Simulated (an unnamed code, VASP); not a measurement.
One calculation of Ca7MoO8, two programs

The input INCAR:

```
PREC = Accurate
ENCUT = 520
EDIFF = 1E-6
ISMEAR = 0
SIGMA = 0.05
LREAL = Auto
LASPH = T
NELM = 150
ALGO = Normal
ISIF = 2
LWAVE = F
LCHARG = F
ISPIN = 2
MAGMOM = 1.53 -0.01 -0.01 -0.01 -0.01 -0.01 -0.01 -0.03 0 0.03 0.03 0.03 0.03 0.03 0.03 0
LORBIT = 11
LMAXMIX = 4
LDAU = T
LDAUTYPE = 2
LDAUL = 2 -1 -1
LDAUU = 2 0 0
LDAUJ = 0 0 0
LDAUPRINT = 1
GGA = PS
NBANDS = 84
```

The input KPOINTS:

```
regular mesh
0
Gamma
  3 3 3
```

The input POSCAR:

```
Ca7MoO8
1.0
    0.0000000000      4.8150000000      4.8150000000
    4.8150000000      0.0000000000      4.8150000000
    4.8150000000      4.8150000000      0.0000000000
Mo Ca O
1 7 8
Direct
    0.0000000000      0.0000000000      1.0000000000
    0.0000000000      0.0000000000      0.5000000000
    0.0000000000      0.5000000000      0.0000000000
    0.0000000000      0.5000000000      0.5000000000
    0.5000000000      0.0000000000      0.0000000000
    0.5000000000      0.0000000000      0.5000000000
    0.5000000000      0.5000000000      0.0000000000
    0.5000000000      0.5000000000      0.5000000000
    0.2500000000      0.2500000000      0.2500000000
    0.2420323557      0.2420323557      0.7579676443
    0.2420323557      0.7579676443      0.2420323557
    0.2420323557      0.7579676443      0.7579676443
    0.7579676443      0.2420323557      0.2420323557
    0.7579676443      0.2420323557      0.7579676443
    0.7579676443      0.7579676443      0.2420323557
    0.7500000000      0.7500000000      0.7500000000
```

Input for the unnamed code:

```yaml
crystal:
  lattice:
    - [0.0, 4.815, 4.815]
    - [4.815, 0.0, 4.815]
    - [4.815, 4.815, 0.0]
  atoms:
    - { symbol: Mo, position: [0.0, 0.0, 1.0], spin: 4.0 }
    - { symbol: Ca, position: [0.0, 0.0, 0.5] }
    - { symbol: Ca, position: [0.0, 0.5, 0.0] }
    - { symbol: Ca, position: [0.0, 0.5, 0.5] }
    - { symbol: Ca, position: [0.5, 0.0, 0.0] }
    - { symbol: Ca, position: [0.5, 0.0, 0.5] }
    - { symbol: Ca, position: [0.5, 0.5, 0.0] }
    - { symbol: Ca, position: [0.5, 0.5, 0.5] }
    - { symbol: O, position: [0.25, 0.25, 0.25] }
    - { symbol: O, position: [0.2420323557, 0.2420323557, 0.7579676443] }
    - { symbol: O, position: [0.2420323557, 0.7579676443, 0.2420323557] }
    - { symbol: O, position: [0.2420323557, 0.7579676443, 0.7579676443] }
    - { symbol: O, position: [0.7579676443, 0.2420323557, 0.2420323557] }
    - { symbol: O, position: [0.7579676443, 0.2420323557, 0.7579676443] }
    - { symbol: O, position: [0.7579676443, 0.7579676443, 0.2420323557] }
    - { symbol: O, position: [0.75, 0.75, 0.75] }
basis:
  ecutwfc: 420
  ecutrho_ratio: 4
kpoints:
  mp_grid: { grid: [3, 3, 3] }
hamiltonian:
  xc: pbesol
  hubbard:
    sites:
      - { site: 0, l: d, u_eff: 2.0, starting_ns: [{ spin: up, occupation_matrix: s0up }, { spin: down, occupation_matrix: s0down }] }
    occupation_matrices:
      s0up:
        matrix:
          - [0.02, 0.0, 0.0, 0.0, 0.0]
          - [0.0, 0.97, 0.0, 0.0, 0.0]
          - [0.0, 0.0, 0.97, 0.0, 0.0]
          - [0.0, 0.0, 0.0, 0.97, 0.0]
          - [0.0, 0.0, 0.0, 0.0, 0.97]
      s0down:
        matrix:
          - [0.02, 0.0, 0.0, 0.0, 0.0]
          - [0.0, 0.02, 0.0, 0.0, 0.0]
          - [0.0, 0.0, 0.02, 0.0, 0.0]
          - [0.0, 0.0, 0.0, 0.02, 0.0]
          - [0.0, 0.0, 0.0, 0.0, 0.02]
    ns_hold: { iters: 10 }
scf:
  occupations: { method: gaussian, width: 0.05 }
  lower_state_search: "off"
  max_iter: 150
output:
  forces: true
  stress: true
  eigenvalues: true
  populations: true
  hubbard: { sites: [{ site: 0, l: d }] }
  write_density: true
  write_potential: true
  elf: true
  volumetric_format: npy
magnetization:
  spin_polarized: true
```

Alike in both runs: task single point; functional PBEsol; k mesh 3 × 3 × 3; occupations gaussian, width 0.05 eV; collinear spin; Hubbard terms Mo d U = 2.0 eV.

|  | VASP | unnamed code |
| --- | --- | --- |
| version | VASP 6.6.1 | unnamed code |
| potentials or method | VASP PAW PBE potentials, release 64 (Mo_sv, Ca_sv, O) | scalar-relativistic, plane waves, PAW |
| plane-wave cutoff (eV) | 520 | 420 |
| valence electrons in the cell | 132 | 132 |

|  | VASP | unnamed code | unnamed code less VASP |
| --- | --- | --- | --- |
| gap on the k mesh at the Fermi level (eV) | none | none | - |
| pressure (GPa) | -7.9 | -8.4 | -0.56 |
| traceless stress, the component that is largest in VASP (GPa) | 0.00 | -0.16 | -0.161 |
| rms of the force components (eV/Å) | 0.005 | 0.037 | +0.0314 |
| net moment per atom (μB) | 0.13 | 0.12 | 0.000 |
| size of the moment on the site where the two differ most (μB) | 1.92 | 1.39 | -0.535 |

VASP's potentials were made for PBE, not for PBEsol. Site moments also hang on the region over which each program counts them. The programs project onto different local orbitals, so the same U acts differently, and such runs can settle in different states. Atom by atom the forces differ by 0.040 eV/Å (rms over components). A gap of «none» marks a metal or a gap that the smearing closes. The unnamed code's warnings: filled band counts differ across k points, specified occupation not kept, symmetry narrowed by occupation matrices.

The k mesh is coarse, so the values compare programs but aren't converged.

Cost of the runs:

|  | unnamed code | VASP |
| --- | --- | --- |
| wall time | 17 s | not given |
| run on | 4 threads | 1 core |
| processor | Intel Xeon Platinum 8259CL (Skylake/Cascade Lake) | Intel Xeon Platinum 8488C (Sapphire Rapids) |
| launch command | `dft run input.yaml --threads 4 --pin off --max-ram 8192MiB --backend cpu --events-out ev --progress --plain --runs-dir out` | `mpirun -np 1 vasp_std > vasp.out` |

Each time is that of a single run on a host shared with other jobs, which can slow it. A time includes anything else that the run computed. The unnamed code was a development build. These times show the scale of the cost.
